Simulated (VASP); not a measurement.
Runs of VASP 6.6.1 on EuOs. The structure is that of space group Pm-3m (No. 221), or close to it. The cells are those of the table. 

```csv
level,cell,gap on the mesh (eV),pressure (GPa),moment (μB)
PBE,"a = 3.456 Å, 2 atoms",none,0.2,5.79
PBE,"a = 3.535 Å, 2 atoms",none,-5.8,5.70
PBEsol,"a = 3.456 Å, 2 atoms",none,-5.9,5.80
PBE,"a = 3.479 Å, 2 atoms",none,-1.7,(b)
PBE,"a = 3.502 Å, 2 atoms",none,(a),5.72
LDA,"a = 3.456 Å, 2 atoms",none,-9.0,5.89
```

Alike in all rows: task single point; potentials or basis VASP PAW PBE potentials, release 64 (Eu, Os); spin collinear, ferromagnetic start; k mesh 10 × 10 × 10; cutoff (eV) 520; smearing gaussian 0.05 eV.

Q: Estimate the missing entries.

A: (a) -3.5; (b) 5.75.

Caveats: spin-orbit coupling is left out, which moves the levels of the heavy elements; without U or exact exchange the f levels are misplaced, which can close gaps and shift moments and volumes; the PAW data sets were made with another functional, which shifts forces and pressure a little (some runs).

A k mesh can miss the band edges, and the runs leave out spin-orbit coupling on Eu, Os.

A gap of «none» marks levels without a gap at the run's occupations.

Wall time of the runs with 2 atoms in the input: PBEsol single point, 4.6 min; LDA single point, 4.8 min; PBE single point (4 runs), 3.9 to 6.3 min each. They ran on one MPI rank of virtual AMD Turin. Launch command: `mpirun -np 1 vasp_std > vasp.out`. Each time covers all that its run computed. The hosts were shared with other jobs, which can slow a run.
